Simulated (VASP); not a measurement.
# Ga2SbAs (P3m1) in VASP: single point with r2SCAN

Aim: the single point of Ga2SbAs with r2SCAN.

Program: VASP 6.6.1. These are calculated values, not measurements. Logs are shortened: lines on timing, memory, paths and dates and some standing lists are left out, and cuts for length are marked.

### Step 1. The cell of the first run

Symmetry: P3m1, No. 156, trigonal system. Conventional cell: a = 4.165 Å, b = 4.165 Å, c = 6.870 Å, α = 90.00°, β = 90.00°, γ = 120.00°. As (site symmetry 3m) has 4 Ga at 2.46 to 2.52 Å within 3.3 Å. Sb (site symmetry 3m) has 4 Ga at 2.60 to 2.66 Å within 3.4 Å. Within 3.3 Å of Ga (site symmetry 3m) lie 1 As at 2.46 Å and 3 Sb at 2.60 Å. Within 3.3 Å of Ga (site symmetry 3m) lie 3 As at 2.52 Å and 1 Sb at 2.66 Å.

### Step 2. Single point, r2SCAN

Input file POSCAR:

```
Ga2SbAs
1.0
    4.1654452435      0.0000000000      0.0000000000
   -2.0827226218      3.6073813990      0.0000000000
    0.0000000000      0.0000000000      6.8697822250
As Sb Ga
1 1 2
Direct
    0.6666666667      0.3333333333     -0.0006127983
    0.3333333333      0.6666666667      0.4985818675
    0.6666666667      0.3333333333      0.6406815922
    0.3333333333      0.6666666667      0.1113493387
```

Input file INCAR.step1:

```
SYSTEM = Ga2SbAs
PREC = Accurate ; ENCUT = 550
ISMEAR = -1 ; SIGMA = 0.02
LREAL = .False. ; LASPH = .True.
NELM = 120 ; NBANDS = 26
GGA = PE ; ALGO = Normal
EDIFF = 1E-5 ; LWAVE = .True.
LCHARG = .False. ; GGA_COMPAT = .False.
```

Input file INCAR.step2:

```
SYSTEM = Ga2SbAs
PREC = Accurate ; ENCUT = 550
EDIFF = 1E-6 ; ISMEAR = -1
SIGMA = 0.02 ; LREAL = .False.
LASPH = .True. ; NELM = 120
ALGO = Normal ; ISIF = 2
LWAVE = .False. ; LCHARG = .False.
METAGGA = R2SCAN ; LMIXTAU = .True.
NBANDS = 26 ; ISTART = 1
GGA_COMPAT = .False.
```

Input file KPOINTS:

```
Automatic mesh
0
Gamma
  12 12 4
  0 0 0
```

Potentials or basis: VASP PAW PBE potentials, release 64 (As, Sb, Ga_d).

Run with:

```bash
$ cat potpaw_PBE.64/As/POTCAR potpaw_PBE.64/Sb/POTCAR potpaw_PBE.64/Ga_d/POTCAR > POTCAR
$ cp INCAR.step1 INCAR
$ mpirun -np 1 vasp_std > vasp.out
$ cp INCAR.step2 INCAR
$ mpirun -np 1 vasp_std > vasp.out
```

OUTCAR:

```text
SYSTEM = Ga2SbAs
   PREC = Accurate
   ENCUT = 550
   EDIFF = 1E-6
   ISMEAR = -1
   LREAL = .False.
   LASPH = .True.
   NELM = 120
   ISIF = 2
   METAGGA = R2SCAN
   ISTART = 1

 ion  position               nearest neighbor table
   1  0.667  0.333  0.999-   3 2.46   4 2.52   4 2.52   4 2.52
   2  0.333  0.667  0.499-   3 2.60   3 2.60   3 2.60   4 2.66
   3  0.667  0.333  0.641-   1 2.46   2 2.60   2 2.60   2 2.60
   4  0.333  0.667  0.111-   1 2.52   1 2.52   1 2.52   2 2.66

  LATTYP: Found a hexagonal cell.
 ALAT       =     4.1654452435
 C/A-ratio  =     1.6492311922

  Lattice vectors:

 A1 = (   4.1654452435,   0.0000000000,   0.0000000000)
 A2 = (  -2.0827226218,   3.6073813990,   0.0000000000)
 A3 = (   0.0000000000,   0.0000000000,   6.8697822250)

Analysis of symmetry for initial positions (statically):
=====================================================================
 Subroutine PRICEL returns:
 Original cell was already a primitive cell.

 Routine SETGRP: Setting up the symmetry group for a
 hexagonal supercell.

 Subroutine GETGRP returns: Found  6 space group operations
 (whereof  6 operations were pure point group operations)
 out of a pool of 24 trial point group operations.

The static configuration has the point symmetry C_3v.

Analysis of symmetry for dynamics (positions and initial velocities):
=====================================================================
 Subroutine PRICEL returns:
 Original cell was already a primitive cell.

 Routine SETGRP: Setting up the symmetry group for a
 hexagonal supercell.

 Subroutine GETGRP returns: Found  6 space group operations
 (whereof  6 operations were pure point group operations)
 out of a pool of 24 trial point group operations.

The dynamic configuration has the point symmetry C_3v.

 Subroutine INISYM returns: Found  6 space group operations
 (whereof  6 operations are pure point group operations),
 and found     1 'primitive' translations

----------------------------------------------------------------------------------------

                                     Primitive cell

  volume of cell :     103.2278

  direct lattice vectors                    reciprocal lattice vectors
     4.165445243  0.000000000  0.000000000     0.240070375  0.138604695  0.000000000
    -2.082722622  3.607381399  0.000000000     0.000000000  0.277209391  0.000000000
     0.000000000  0.000000000  6.869782225     0.000000000  0.000000000  0.145565022

  length of vectors
     4.165445243  4.165445244  6.869782225     0.277209391  0.277209391  0.145565022

  position of ions in fractional coordinates (direct lattice)
     0.666666667  0.333333333  0.999387202
     0.333333333  0.666666667  0.498581868
     0.666666667  0.333333333  0.640681592
     0.333333333  0.666666667  0.111349339

  ion indices of the primitive-cell ions
   primitive index   ion index
                 1           1
                 2           2
                 3           3
                 4           4

----------------------------------------------------------------------------------------

 KPOINTS: Automatic mesh

Automatic generation of k-mesh.
 Grid dimensions read from file:
 generate k-points for:   12   12    4

 Generating k-lattice:

  Cartesian coordinates                     Fractional coordinates (reciprocal lattice)
     0.020005865  0.011550391  0.000000000     0.083333333  0.000000000  0.000000000
     0.000000000  0.023100783  0.000000000     0.000000000  0.083333333  0.000000000
     0.000000000  0.000000000  0.036391255     0.000000000  0.000000000  0.250000000

  Length of vectors
     0.023100783  0.023100783  0.036391255

  Shift w.r.t. Gamma in fractional coordinates (k-lattice)
     0.000000000  0.000000000  0.000000000

 Subroutine IBZKPT returns following result:
 ===========================================

 Found     69 irreducible k-points:

 Following reciprocal coordinates:
            Coordinates               Weight
  0.000000  0.000000  0.000000      1.000000
  0.083333  0.000000  0.000000      6.000000
  0.166667  0.000000  0.000000      6.000000
  0.250000  0.000000  0.000000      6.000000
  0.333333  0.000000  0.000000      6.000000
  0.416667 -0.000000  0.000000      6.000000
[... 16 lines left out ...]
  0.166667  0.000000  0.250000      6.000000
  0.000000  0.166667  0.250000      6.000000
 [... further k-points ...]
   k-points           NKPTS =     69   k-points in BZ     NKDIM =     69   number of bands    NBANDS=     26
   number of dos      NEDOS =    301   number of ions     NIONS =      4
   total plane-waves  NPLWV =  55296
   dimension x,y,z NGX =    32 NGY =   32 NGZ =   54
   dimension x,y,z NGXF=    64 NGYF=   64 NGZF=  108
   ions per type =               1   1   2
   NGX,Y,Z   is equivalent  to a cutoff of  12.77, 12.77, 13.07 a.u.
   NGXF,Y,Z  is equivalent  to a cutoff of  25.54, 25.54, 26.14 a.u.
 SYSTEM =  Ga2SbAs
   PREC   = accura    normal or accurate (medium, high low for compatibility)
   ISTART =      1    job   : 0-new  1-cont  2-samecut
   ICHARG =      0    charge: 1-file 2-atom 10-const
   ISPIN  =      1    spin polarized calculation?
   LNONCOLLINEAR =      F non collinear calculations
   LSORBIT =      F    spin-orbit coupling
   LASPH  =      T    aspherical Exc in radial PAW
   ENCUT  =  550.0 eV  40.42 Ry    6.36 a.u.   7.97  7.97 13.14*2*pi/ulx,y,z
   NELM   =    120;   NELMIN=  2; NELMDL=  0     # of ELM steps
   EDIFF  = 0.1E-05   stopping-criterion for ELM
   LREAL  =      F    real-space projection
   EDIFFG = 0.1E-04   stopping-criterion for IOM
   NSW    =      0    number of steps for IOM
   IBRION =     -1    ionic relax: 0-MD 1-quasi-New 2-CG
   NFREE  =      0    steps in history (QN), initial steepest desc. (CG)
   ISIF   =      2    stress and relaxation
   ISYM   =      2    0-nonsym 1-usesym 2-fastsym
   POTIM  = 0.5000    time-step for ionic-motion
   TEBEG  =    0.0;   TEEND  =   0.0 temperature during run
   PSTRESS=    0.0 pullay stress
   NELECT =      36.0000    total number of electrons
   NUPDOWN=      -1.0000    fix difference up-down
   EMIN   =  10.00;   EMAX   =-10.00  energy-range for DOS
   EFERMI =   0.00;   METHOD = LEGACY
   ISMEAR =    -1;   SIGMA  =   0.02  broadening in eV -4-tet -1-fermi 0-gaus
   EFERMI_NEDOS =   21; number of points for ismear=-14 and -15
   IALGO  =     38    algorithm
   IMIX   =      4    mixing-type and parameters
     AMIX     =   0.40;   BMIX     =  1.00
     AMIX_MAG =   1.60;   BMIX_MAG =  1.00
  volume/ion in A,a.u.               =      25.81       174.15
  Fermi-wavevector in a.u.,A,eV,Ry     =   1.152330  2.177588 18.066690  1.327864
  Thomas-Fermi vector in A             =   2.288982
   LORBIT       =      0    0 simple, 1 ext, 2 COOP (PROOUT), +10 PAW based schemes
   METAGGA = R2SCAN    functional components
   LHFCALC =     F    Hartree Fock is set to
   AEXX    =    0.0000 exact exchange contribution
   IVDW    =     0    specifies the selected vdW correction
   LEPSILON=     F    determine dielectric tensor
   LRPA    =     F    only Hartree local field effects (RPA)
 non-spin polarized calculation
  energy-cutoff  :      550.00
  volume of cell :      103.23
 maximum number of plane-waves:      3050
   NGX = 15   NGY = 15   NGZ = 27

 number of electron      35.9999997 magnetization

 Free energy of the ion-electron system (eV)
  ---------------------------------------------------
  ext. energy  EPLUGINS =         0.00000000
  ---------------------------------------------------
  free energy    TOTEN  =       -64.44678707 eV

  energy without entropy =      -64.44668596  energy(sigma->0) =      -64.44673651

 E-fermi :   4.5015     XC(G=0):  -9.9224

 val. band max:        4.5010923910   @ k =   0.0000   0.0000   0.0000
 cond. band min:       4.7168884399   @ k =   0.0000   0.0000   0.2500
 fundamental gap:      0.2157960488
 Fermi energy:         4.5014567748

 k-point     1 :       0.0000    0.0000    0.0000
  band No.  band energies     occupation
      1     -11.4150      2.00000
      2     -11.3749      2.00000
      3     -11.3749      2.00000
      4     -11.3205      2.00000
      5     -11.3205      2.00000
      6     -11.0974      2.00000
[... 18 lines left out ...]
     25       9.4279      0.00000
     26      10.9818      0.00000

 k-point     2 :       0.0833    0.0000    0.0000
  band No.  band energies     occupation
      1     -11.4157      2.00000
      2     -11.3761      2.00000
      3     -11.3736      2.00000
      4     -11.3211      2.00000
      5     -11.3203      2.00000
      6     -11.0963      2.00000
[... 18 lines left out ...]
     25       9.7113      0.00000
     26      11.3060      0.00000

 k-point     3 :       0.1667    0.0000    0.0000
  band No.  band energies     occupation
      1     -11.4189      2.00000
      2     -11.3783      2.00000
      3     -11.3700      2.00000
      4     -11.3226      2.00000
      5     -11.3196      2.00000
      6     -11.0943      2.00000
[... 18 lines left out ...]
     25      10.4449      0.00000
     26      10.6171      0.00000

 k-point     4 :       0.2500    0.0000    0.0000
  band No.  band energies     occupation
      1     -11.4254      2.00000
      2     -11.3789      2.00000
      3     -11.3655      2.00000
      4     -11.3247      2.00000
      5     -11.3183      2.00000
      6     -11.0948      2.00000
[... 18 lines left out ...]
     25      11.3498      0.00000
     26      11.4000      0.00000
[... 496 lines left out ...]
      1     -11.4154      2.00000
      2     -11.3760      2.00000
      3     -11.3736      2.00000
      4     -11.3212      2.00000
      5     -11.3203      2.00000
      6     -11.0971      2.00000
[... 18 lines left out ...]
     25       9.3643      0.00000
     26      11.6122      0.00000

 k-point    23 :       0.1667    0.0000    0.2500
  band No.  band energies     occupation
      1     -11.4188      2.00000
      2     -11.3779      2.00000
      3     -11.3700      2.00000
      4     -11.3227      2.00000
      5     -11.3196      2.00000
      6     -11.0955      2.00000
[... 18 lines left out ...]
     25       9.9916      0.00000
     26      11.4071      0.00000

 k-point    24 :       0.0000    0.1667    0.2500
  band No.  band energies     occupation
      1     -11.4188      2.00000
      2     -11.3778      2.00000
      3     -11.3700      2.00000
      4     -11.3228      2.00000
      5     -11.3196      2.00000
      6     -11.0953      2.00000
[... 18 lines left out ...]
     25      10.1051      0.00000
     26      11.1874      0.00000

 [... further k-points ...]
[... 5 lines left out ...]
  --------------------------------------------------------------------------------------
  -------------------------------------------------------------------------------------
  Total       -0.0455505     -0.0455505      0.1041275      0.0000000     -0.0000000     -0.0000000
  in kB       -0.7069795     -0.7069795      1.6161419      0.0000000     -0.0000000     -0.0000000
  external PRESSURE =       0.0673943 kB  Pullay stress =       0.0000000 kB

 VOLUME and BASIS-vectors are now :
 -----------------------------------------------------------------------------
  energy-cutoff  :      550.00
  volume of cell :      103.23
      direct lattice vectors                 reciprocal lattice vectors
     4.165445243  0.000000000  0.000000000     0.240070375  0.138604695  0.000000000
    -2.082722622  3.607381399  0.000000000     0.000000000  0.277209391  0.000000000
     0.000000000  0.000000000  6.869782225     0.000000000  0.000000000  0.145565022

 POSITION                                       TOTAL-FORCE (eV/Angst)
 -----------------------------------------------------------------------------------
      2.08272      1.20246      6.86557         0.000000      0.000000     -0.004786
     -0.00000      2.40492      3.42515         0.000000     -0.000000      0.003813
      2.08272      1.20246      4.40134        -0.000000     -0.000000     -0.011109
     -0.00000      2.40492      0.76495         0.000000     -0.000000      0.012082
 -----------------------------------------------------------------------------------
    total drift:                                0.000001      0.000001      0.003338

  FREE ENERGIE OF THE ION-ELECTRON SYSTEM (eV)
  ---------------------------------------------------
  free  energy   TOTEN  =       -64.4467870698 eV

  energy  without entropy=      -64.4466859602  energy(sigma->0) =      -64.44673651
```

It took 14 min on 1 thread of AMD EPYC 7R13, shared host; peak memory 0.38 GiB.

Results:

| Item | Value |
| --- | --- |
| Free energy | -64.4468 eV |
| Pressure | 0.0 GPa |
| Largest force | 0.012 eV/Å |
| Band gap on the k mesh | zero (filled and empty bands touch) |

Forces on the atoms (eV/Å):
```
As   0.000  0.000 -0.005
Sb   0.000  0.000  0.004
Ga   0.000  0.000 -0.011
Ga   0.000  0.000  0.012
```

Levels at points of the mesh, in eV from the Fermi level:
```
           k point  band 16  band 17  band 18  band 19  band 20  band 21
(0.00, 0.00, 0.00)    -0.52    -0.42     0.00     0.00     1.25     2.96
(0.50, 0.00, 0.00)    -3.11    -2.69    -1.40     0.93     2.08     3.54
(0.00, 0.00, 0.50)    -1.54    -0.42    -0.42     0.40     1.93     3.73
(0.50, 0.00, 0.50)    -2.72    -2.32    -1.99     0.79     1.15     2.51
```

Caveat: semilocal functionals underestimate gaps, and a narrow one can read as zero; the PAW data sets were made with another functional, which shifts forces and pressure a little; spin-orbit coupling is left out, which moves the levels of the heavy elements.

The gap in the log of VASP goes by the Fermi energy; the results here count the filled bands.